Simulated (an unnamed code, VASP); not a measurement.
## BeTe in VASP and in the unnamed code

The input POSCAR:

```
BeTe
1.0
    0.0000000000      2.6803100000      2.6803100000
    2.6803100000      0.0000000000      2.6803100000
    2.6803100000      2.6803100000      0.0000000000
Be Te
1 1
Direct
    0.5000000000      0.5000000000      0.5000000000
    0.0000000000      0.0000000000      0.0000000000
```

The input INCAR.step1:

```
PREC = Accurate ; ENCUT = 520
EDIFF = 1E-5 ; ISMEAR = -1
SIGMA = 0.05 ; LREAL = F
LASPH = T ; NELM = 100
ALGO = Normal ; ISIF = 2
LWAVE = T ; LCHARG = F
NBANDS = 11 ; GGA = PE
```

INCAR.step2

```
PREC = Accurate ; ENCUT = 520
EDIFF = 1E-7 ; ISMEAR = -1
SIGMA = 0.05 ; LREAL = F
LASPH = T ; NELM = 100
ALGO = Normal ; ISIF = 2
LWAVE = F ; LCHARG = F
GGA = PE ; LHFCALC = T
AEXX = 0.25 ; HFSCREEN = 0.6
PRECFOCK = Normal ; NBANDS = 11
ISTART = 1
```

File KPOINTS:

```
Automatic mesh
0
Gamma
  5 5 5
```

Contents of input.yaml:

```yaml
crystal:
  lattice:
    - [0.0, 2.68031, 2.68031]
    - [2.68031, 0.0, 2.68031]
    - [2.68031, 2.68031, 0.0]
  atoms:
    - { symbol: Be, position: [0.5, 0.5, 0.5] }
    - { symbol: Te, position: [0.0, 0.0, 0.0] }
hamiltonian:
  xc: { exchange: pbe, correlation: pbe, exx: { coeff: 0.25, omega: 0.6 } }
  pseudopotentials: { kind: paw }
kpoints:
  mp_grid: { grid: [5, 5, 5] }
scf:
  occupations: { method: fermi_dirac, width: 0.05 }
output:
  forces: true
  stress: true
  eigenvalues: true
  write_density: true
  write_potential: true
  elf: true
  volumetric_format: npy
```

Alike in both runs: task single point; functional PBE-based screened hybrid with a share of 0.25 of exact exchange and HFSCREEN = 0.6; k mesh 5 × 5 × 5; occupations fermi-dirac, width 0.05 eV; no spin polarisation.

```csv
,VASP,unnamed code
version,VASP 6.6.1,unnamed code
potentials or method,"VASP PAW PBE potentials, release 64 (Be, Te)",unnamed-code PAW
plane-wave cutoff (eV),520,420
valence electrons in the cell,8,18
```

The unnamed code gave:

- gap on the k mesh at the Fermi level (eV): none
- pressure (GPa): 0.0

Problem. What did VASP give for the same quantities?

Solution. gap on the k mesh at the Fermi level (eV): none; pressure (GPa): -0.2.

VASP's potentials were made for PBE, not for PBE-based screened hybrid. A gap of «none» marks a metal or a gap that the smearing closes. The functional is the same, so the differences come from potentials, cutoffs and numerics. VASP's potentials hold 8 valence electrons a cell and the unnamed code's 18, so a difference there can come from the potentials and not from the codes.

The k mesh is coarse, so the values compare programs but aren't converged. Neither program's run includes spin-orbit coupling.

Cost of the runs:

- unnamed code: 11 s of wall time on 2 threads of an Arm Neoverse V1, started by `dft run input.yaml --threads 2 --pin off --max-ram 5632MiB --backend cpu --events-out ev --progress --plain --runs-dir out`.

Each run was timed once on a host shared with other jobs, which can slow it. A time includes anything else that the run computed. The unnamed code was a development build.
